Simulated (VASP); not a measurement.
# WSeS in VASP: single point with PBEsol+D3(BJ)

Aim: the single point of WSeS with PBEsol+D3(BJ).

All numbers are computed with VASP 6.6.1; they aren't measurements. Logs are shortened: lines on timing, memory, paths and dates and some standing lists are left out, and cuts for length are marked.

## 1. The cell of the first run

The cell holds a slab with vacuum, 3 atoms: a = 3.206 Å, b = 3.206 Å, c = 25.980 Å, α = 90.00°, β = 90.00°, γ = 120.00°.

## 2. Single point, PBEsol+D3(BJ)

File INCAR:

```
SYSTEM = WSeS
PREC = Accurate
ENCUT = 400
EDIFF = 1E-6
ISMEAR = 0
SIGMA = 0.04
LREAL = .FALSE.
LASPH = .TRUE.
NELM = 120
ALGO = Normal
ISIF = 2
LWAVE = .FALSE.
LCHARG = .TRUE.
LDIPOL = .TRUE.
IDIPOL = 3
DIPOL = 0.5 0.5 0.360
GGA = PS
IVDW = 12
LELF = .TRUE.
LVHAR = .TRUE.
LVACPOTAV = .TRUE.
NBANDS = 20
GGA_COMPAT = .FALSE.
NELMDL = -8
```

File KPOINTS:

```
Automatic mesh
0
G
  12 12 1
  0 0 0
```

File POSCAR:

```
WSeS
1.0
    3.2057023479      0.0000000000      0.0000000000
   -1.6028511740      2.7762196703      0.0000000000
    0.0000000000      0.0000000000     25.9800000000
S W Se
1 1 1
Direct
    0.6666666667      0.3333333333      0.2986614426
    0.3333333333      0.6666666667      0.3575890667
    0.6666666667      0.3333333333      0.4229462544
```

Potentials or basis: VASP PAW PBE potentials, release 64 (S, W_sv, Se).

Launch:

```bash
cat potpaw_PBE.64/S/POTCAR potpaw_PBE.64/W_sv/POTCAR potpaw_PBE.64/Se/POTCAR > POTCAR
mpirun -np 1 vasp_std > vasp.out
```

OUTCAR:

```text
SYSTEM = WSeS
   PREC = Accurate
   ENCUT = 400
   EDIFF = 1E-6
   ISMEAR = 0
   LREAL = .FALSE.
   LASPH = .TRUE.
   NELM = 120
   ISIF = 2
   GGA = PS
   IVDW = 12
   NELMDL = -8
 IVDW          = 12

 ion  position               nearest neighbor table
   1  0.667  0.333  0.299-   2 2.40   2 2.40   2 2.40
   2  0.333  0.667  0.358-   1 2.40   1 2.40   1 2.40   3 2.51   3 2.51   3 2.51
   3  0.667  0.333  0.423-   2 2.51   2 2.51   2 2.51

  LATTYP: Found a hexagonal cell.
 ALAT       =     3.2057023479
 C/A-ratio  =     8.1043082546

  Lattice vectors:

 A1 = (   3.2057023479,   0.0000000000,   0.0000000000)
 A2 = (  -1.6028511740,   2.7762196703,   0.0000000000)
 A3 = (   0.0000000000,   0.0000000000,  25.9800000000)

Analysis of symmetry for initial positions (statically):
=====================================================================
 Subroutine PRICEL returns:
 Original cell was already a primitive cell.

 Routine SETGRP: Setting up the symmetry group for a
 hexagonal supercell.

 Subroutine GETGRP returns: Found  6 space group operations
 (whereof  6 operations were pure point group operations)
 out of a pool of 24 trial point group operations.

The static configuration has the point symmetry C_3v.

Analysis of symmetry for dynamics (positions and initial velocities):
=====================================================================
 Subroutine PRICEL returns:
 Original cell was already a primitive cell.

 Routine SETGRP: Setting up the symmetry group for a
 hexagonal supercell.

 Subroutine GETGRP returns: Found  6 space group operations
 (whereof  6 operations were pure point group operations)
 out of a pool of 24 trial point group operations.

The dynamic configuration has the point symmetry C_3v.

 Subroutine INISYM returns: Found  6 space group operations
 (whereof  6 operations are pure point group operations),
 and found     1 'primitive' translations

----------------------------------------------------------------------------------------

                                     Primitive cell

  volume of cell :     231.2151

  direct lattice vectors                    reciprocal lattice vectors
     3.205702348  0.000000000  0.000000000     0.311944121  0.180101022  0.000000000
    -1.602851174  2.776219670  0.000000000     0.000000000  0.360202044  0.000000000
     0.000000000  0.000000000 25.980000000     0.000000000  0.000000000  0.038491147

  length of vectors
     3.205702348  3.205702348 25.980000000     0.360202044  0.360202044  0.038491147

  position of ions in fractional coordinates (direct lattice)
     0.666666667  0.333333333  0.298661443
     0.333333333  0.666666667  0.357589067
     0.666666667  0.333333333  0.422946254

  ion indices of the primitive-cell ions
   primitive index   ion index
                 1           1
                 2           2
                 3           3

----------------------------------------------------------------------------------------

 KPOINTS: Automatic mesh

Automatic generation of k-mesh.
 Grid dimensions read from file:
 generate k-points for:   12   12    1

 Generating k-lattice:

  Cartesian coordinates                     Fractional coordinates (reciprocal lattice)
     0.025995343  0.015008419  0.000000000     0.083333333  0.000000000  0.000000000
     0.000000000  0.030016837  0.000000000     0.000000000  0.083333333  0.000000000
     0.000000000  0.000000000  0.038491147     0.000000000  0.000000000  1.000000000

  Length of vectors
     0.030016837  0.030016837  0.038491147

  Shift w.r.t. Gamma in fractional coordinates (k-lattice)
     0.000000000  0.000000000  0.000000000

 Subroutine IBZKPT returns following result:
 ===========================================

 Found     19 irreducible k-points:

 Following reciprocal coordinates:
            Coordinates               Weight
  0.000000  0.000000  0.000000      1.000000
  0.083333 -0.000000  0.000000      6.000000
  0.166667 -0.000000  0.000000      6.000000
  0.250000 -0.000000  0.000000      6.000000
  0.333333 -0.000000  0.000000      6.000000
  0.416667 -0.000000  0.000000      6.000000
[... 11 lines left out ...]
  0.333333  0.250000  0.000000     12.000000
  0.333333  0.333333  0.000000      2.000000
   k-points           NKPTS =     19   k-points in BZ     NKDIM =     19   number of bands    NBANDS=     20
   number of dos      NEDOS =    301   number of ions     NIONS =      3
   total plane-waves  NPLWV = 103680
   dimension x,y,z NGX =    24 NGY =   24 NGZ =  180
   dimension x,y,z NGXF=    48 NGYF=   48 NGZF=  360
   ions per type =               1   1   1
   NGX,Y,Z   is equivalent  to a cutoff of  12.45, 12.45, 11.52 a.u.
   NGXF,Y,Z  is equivalent  to a cutoff of  24.89, 24.89, 23.04 a.u.
 SYSTEM =  WSeS
   PREC   = accura    normal or accurate (medium, high low for compatibility)
   ISTART =      0    job   : 0-new  1-cont  2-samecut
   ICHARG =      2    charge: 1-file 2-atom 10-const
   ISPIN  =      1    spin polarized calculation?
   LNONCOLLINEAR =      F non collinear calculations
   LSORBIT =      F    spin-orbit coupling
   LASPH  =      T    aspherical Exc in radial PAW
   ENCUT  =  400.0 eV  29.40 Ry    5.42 a.u.   5.23  5.23 42.37*2*pi/ulx,y,z
   NELM   =    120;   NELMIN=  2; NELMDL= -8     # of ELM steps
   EDIFF  = 0.1E-05   stopping-criterion for ELM
   LREAL  =      F    real-space projection
   EDIFFG = 0.1E-04   stopping-criterion for IOM
   NSW    =      0    number of steps for IOM
   IBRION =     -1    ionic relax: 0-MD 1-quasi-New 2-CG
   NFREE  =      0    steps in history (QN), initial steepest desc. (CG)
   ISIF   =      2    stress and relaxation
   ISYM   =      2    0-nonsym 1-usesym 2-fastsym
   POTIM  = 0.5000    time-step for ionic-motion
   TEBEG  =    0.0;   TEEND  =   0.0 temperature during run
   PSTRESS=    0.0 pullay stress
   NELECT =      26.0000    total number of electrons
   NUPDOWN=      -1.0000    fix difference up-down
   EMIN   =  10.00;   EMAX   =-10.00  energy-range for DOS
   EFERMI =   0.00;   METHOD = LEGACY
   ISMEAR =     0;   SIGMA  =   0.04  broadening in eV -4-tet -1-fermi 0-gaus
   EFERMI_NEDOS =   21; number of points for ismear=-14 and -15
   IALGO  =     38    algorithm
   IMIX   =      4    mixing-type and parameters
     AMIX     =   0.40;   BMIX     =  1.00
     AMIX_MAG =   1.60;   BMIX_MAG =  1.00
  volume/ion in A,a.u.               =      77.07       520.11
  Fermi-wavevector in a.u.,A,eV,Ry     =   0.790182  1.493228  8.495313  0.624388
  Thomas-Fermi vector in A             =   1.895473
   LORBIT       =      0    0 simple, 1 ext, 2 COOP (PROOUT), +10 PAW based schemes
   GGA     = PS    functional components
   LHFCALC =     F    Hartree Fock is set to
   AEXX    =    0.0000 exact exchange contribution
   IVDW    =    12    specifies the selected vdW correction
   LEPSILON=     F    determine dielectric tensor
   LRPA    =     F    only Hartree local field effects (RPA)
 non-spin polarized calculation
 Gauss-broadening in eV      SIGMA  =   0.04
  energy-cutoff  :      400.00
  volume of cell :      231.22
 maximum number of plane-waves:      4240
 NGX is ok and might be reduce to    24
   NGX = 11   NGY = 11   NGZ = 85

 dipolmoment           0.000000      0.000000      0.000016 electrons x Angstroem

 number of electron      26.0000004 magnetization

 dipolmoment           0.000000      0.000000     -0.033081 electrons x Angstroem

 Free energy of the ion-electron system (eV)
  ---------------------------------------------------
  ext. energy  EPLUGINS =         0.00000000
  ---------------------------------------------------
  free energy    TOTEN  =       -24.21138417 eV

  energy without entropy =      -24.21138417  energy(sigma->0) =      -24.21138417

 E-fermi :  -2.2644     XC(G=0):  -3.0696

 val. band max:       -2.5778692885   @ k =   0.3333   0.3333   0.0000
 cond. band min:      -0.7553233891   @ k =   0.3333   0.3333   0.0000
 fundamental gap:      1.8225458994
 Fermi energy:        -2.2644484874

 k-point     1 :       0.0000    0.0000    0.0000
  band No.  band energies     occupation
      1     -76.4620      2.00000
      2     -40.7392      2.00000
      3     -40.5644      2.00000
      4     -40.5644      2.00000
      5     -17.5243      2.00000
      6     -15.9275      2.00000
[... 12 lines left out ...]
     19       2.6800      0.00000
     20       2.8816      0.00000

 k-point     2 :       0.0833   -0.0000    0.0000
  band No.  band energies     occupation
      1     -76.4610      2.00000
      2     -40.7353      2.00000
      3     -40.5858      2.00000
      4     -40.5694      2.00000
      5     -17.4096      2.00000
      6     -15.8765      2.00000
[... 12 lines left out ...]
     19       2.9503      0.00000
     20       3.0194      0.00000

 k-point     3 :       0.1667   -0.0000    0.0000
  band No.  band energies     occupation
      1     -76.4582      2.00000
      2     -40.7244      2.00000
      3     -40.6438      2.00000
      4     -40.5829      2.00000
      5     -17.0811      2.00000
      6     -15.7314      2.00000
[... 12 lines left out ...]
     19       3.4144      0.00000
     20       3.4254      0.00000

 k-point     4 :       0.2500   -0.0000    0.0000
  band No.  band energies     occupation
      1     -76.4544      2.00000
      2     -40.7221      2.00000
      3     -40.7095      2.00000
      4     -40.6014      2.00000
      5     -16.5873      2.00000
      6     -15.5173      2.00000
[... 12 lines left out ...]
     19       3.9783      0.00000
     20       4.0841      0.00000

 k-point     5 :       0.3333   -0.0000    0.0000
  band No.  band energies     occupation
      1     -76.4506      2.00000
      2     -40.7994      2.00000
      3     -40.6946      2.00000
      4     -40.6197      2.00000
      5     -16.0189      2.00000
      6     -15.2797      2.00000
[... 12 lines left out ...]
     19       4.2987      0.00000
     20       4.6925      0.00000

 k-point     6 :       0.4167   -0.0000    0.0000
  band No.  band energies     occupation
      1     -76.4478      2.00000
      2     -40.8552      2.00000
      3     -40.6837      2.00000
      4     -40.6331      2.00000
      5     -15.5301      2.00000
      6     -15.0847      2.00000
[... 12 lines left out ...]
     19       4.6168      0.00000
     20       4.8855      0.00000

 k-point     7 :       0.5000   -0.0000    0.0000
  band No.  band energies     occupation
      1     -76.4467      2.00000
      2     -40.8756      2.00000
      3     -40.6797      2.00000
      4     -40.6380      2.00000
      5     -15.3298      2.00000
      6     -15.0060      2.00000
[... 12 lines left out ...]
     19       4.8456      0.00000
     20       5.0498      0.00000
[... 162 lines left out ...]
 k-point    15 :       0.3333    0.1667    0.0000
  band No.  band energies     occupation
      1     -76.4467      2.00000
      2     -40.8367      2.00000
      3     -40.6797      2.00000
      4     -40.6782      2.00000
      5     -15.3600      2.00000
      6     -14.9941      2.00000
[... 12 lines left out ...]
     19       5.2790      0.00000
     20       5.8331      0.00000

 k-point    16 :       0.4167    0.1667    0.0000
  band No.  band energies     occupation
      1     -76.4459      2.00000
      2     -40.8502      2.00000
      3     -40.6867      2.00000
      4     -40.6762      2.00000
      5     -15.1849      2.00000
      6     -14.9188      2.00000
[... 12 lines left out ...]
     19       5.7739      0.00000
     20       6.2910      0.00000

 k-point    17 :       0.2500    0.2500    0.0000
  band No.  band energies     occupation
      1     -76.4468      2.00000
      2     -40.8183      2.00000
      3     -40.6970      2.00000
      4     -40.6797      2.00000
      5     -15.3698      2.00000
      6     -14.9900      2.00000
[... 12 lines left out ...]
     19       5.2713      0.00000
     20       5.6167      0.00000

 k-point    18 :       0.3333    0.2500    0.0000
  band No.  band energies     occupation
      1     -76.4453      2.00000
      2     -40.8221      2.00000
      3     -40.7283      2.00000
      4     -40.6743      2.00000
      5     -15.1012      2.00000
      6     -14.8656      2.00000
[... 12 lines left out ...]
     19       4.9696      0.00000
     20       6.3130      0.00000

 k-point    19 :       0.3333    0.3333    0.0000
  band No.  band energies     occupation
      1     -76.4448      2.00000
      2     -40.7977      2.00000
      3     -40.7657      2.00000
      4     -40.6723      2.00000
      5     -15.0060      2.00000
      6     -14.8128      2.00000
[... 12 lines left out ...]
     19       4.3262      0.00000
     20       6.6027      0.00000

------------------------ aborting loop because EDIFF is reached ----------------------------------------

 Edisp (eV)   -0.80602

 E8    (eV) :    -0.5534

  FORCE on cell =-STRESS in cart. coord.  units (eV):
  Direction    XX          YY          ZZ          XY          YZ          ZX
  --------------------------------------------------------------------------------------
  -------------------------------------------------------------------------------------
  Total      -0.56674    -0.56674     0.29803     0.00000     0.00000     0.00000
  in kB      -3.92718    -3.92718     2.06514     0.00000     0.00000     0.00000
  external pressure =       -1.93 kB  Pullay stress =        0.00 kB

 VOLUME and BASIS-vectors are now :
 -----------------------------------------------------------------------------
  energy-cutoff  :      400.00
  volume of cell :      231.22
      direct lattice vectors                 reciprocal lattice vectors
     3.205702348  0.000000000  0.000000000     0.311944121  0.180101022  0.000000000
    -1.602851174  2.776219670  0.000000000     0.000000000  0.360202044  0.000000000
     0.000000000  0.000000000 25.980000000     0.000000000  0.000000000  0.038491147

 POSITION                                       TOTAL-FORCE (eV/Angst)
 -----------------------------------------------------------------------------------
      1.60285      0.92541      7.75922         0.000000     -0.000000     -0.036706
     -0.00000      1.85081      9.29016        -0.000000      0.000000     -0.122545
      1.60285      0.92541     10.98814         0.000000      0.000000      0.159250
 -----------------------------------------------------------------------------------
    total drift:                                0.000000      0.000000      0.000712

  FREE ENERGIE OF THE ION-ELECTRON SYSTEM (eV)
  ---------------------------------------------------
  free  energy   TOTEN  =       -25.0174032602 eV

  energy  without entropy=      -25.0174032602  energy(sigma->0) =      -25.01740326

 vacuum level on the upper side and lower side of the slab         2.539         3.212
```

Run time: 1.9 min. Hardware: 1 thread of Intel Xeon (Emerald Rapids), shared host; peak memory 0.34 GiB.

Results:

| Quantity | Value |
| --- | --- |
| Free energy | -25.0174 eV |
| Largest force | 0.159 eV/Å |
| Band gap on the k mesh | 1.82 eV |
| Dispersion energy per atom | -0.269 eV |

Forces on the atoms (eV/Å):
```
S    0.000  0.000 -0.037
W    0.000  0.000 -0.123
Se   0.000  0.000  0.159
```

Levels at points of the mesh, in eV from the valence-band top:
| k point | band 9 | band 10 | band 11 | band 12 | band 13 | band 14 | band 15 | band 16 | band 17 | band 18 |
| --- | --- | --- | --- | --- | --- | --- | --- | --- | --- | --- |
| (0.00, 0.00, 0.00) | -2.71 | -2.28 | -1.25 | -1.25 | -0.13 | 3.04 | 3.04 | 3.35 | 3.35 | 4.58 |
| (0.50, 0.00, 0.00) | -4.34 | -3.25 | -2.16 | -0.95 | -0.94 | 2.80 | 3.10 | 3.94 | 4.76 | 4.92 |

Caveat: the PAW data sets were made with another functional, which shifts forces and pressure a little; spin-orbit coupling is left out, which moves the levels of the heavy elements.
